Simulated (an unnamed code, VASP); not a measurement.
# CaF2 in VASP and in the unnamed code

```
Ca F
1.0
     5.42076    0.00000    0.00000
     0.00000   -5.42076    0.00000
     0.00000    0.00000   -5.42076
Ca F
4 8
Direct
  0.00000 0.00000 0.00000
  0.50000 0.50000 0.00000
  0.50000 0.00000 0.50000
  0.00000 0.50000 0.50000
  0.21478 0.28522 0.25000
  0.75000 0.75000 0.25000
  0.75000 0.25000 0.75000
  0.25000 0.75000 0.75000
  0.75000 0.75000 0.75000
  0.25000 0.25000 0.75000
  0.25000 0.75000 0.25000
  0.75000 0.25000 0.25000
```

Alike in both runs: task single point; functional PBEsol; k mesh 4 × 4 × 4; occupations gaussian, width 0.05 eV; no spin polarisation.

|  | VASP | unnamed code |
| --- | --- | --- |
| version | VASP 6.6.1 | unnamed code |
| potentials or method | VASP PAW PBE potentials, release 64 (Ca_sv, F) | scalar-relativistic, plane waves, PAW |
| plane-wave cutoff (eV) | 600 | 420 |
| valence electrons in the cell | 96 | 96 |

VASP gave:

| Item | Value |
| --- | --- |
| gap on the k mesh at the Fermi level (eV) | 7.15 |
| least direct gap on the mesh (eV) | 7.15 |
| pressure (GPa) | 0.8 |
| traceless stress, the component that is largest in VASP (GPa) | 0.66 |
| rms of the force components (eV/Å) | 0.329 |

Problem. What did the unnamed code give for the same quantities?

Solution. gap on the k mesh at the Fermi level (eV): 7.17; least direct gap on the mesh (eV): 7.17; pressure (GPa): 0.5; traceless stress, the component that is largest in VASP (GPa): 0.61; rms of the force components (eV/Å): 0.320.

VASP's potentials were made for PBE, not for PBEsol. Atom by atom the forces differ by 0.011 eV/Å (rms over components).

Cost of the runs:

|  | VASP | unnamed code |
| --- | --- | --- |
| wall time | not given | 4.9 s |
| run on | 1 core | 1 thread |
| processor | virtual AMD Turin | AMD EPYC 9R45 (Zen 5) |
| launch command | `mpirun -np 1 vasp_std > vasp.out` | `dft run input.yaml --threads 1 --pin off --max-ram 2560MiB --backend cpu --events-out ev --progress --plain --runs-dir out` |

Each run was timed once on a host shared with other jobs, which can slow it. A time includes anything else that the run computed. The unnamed code was a development build. These times show the scale of the cost.
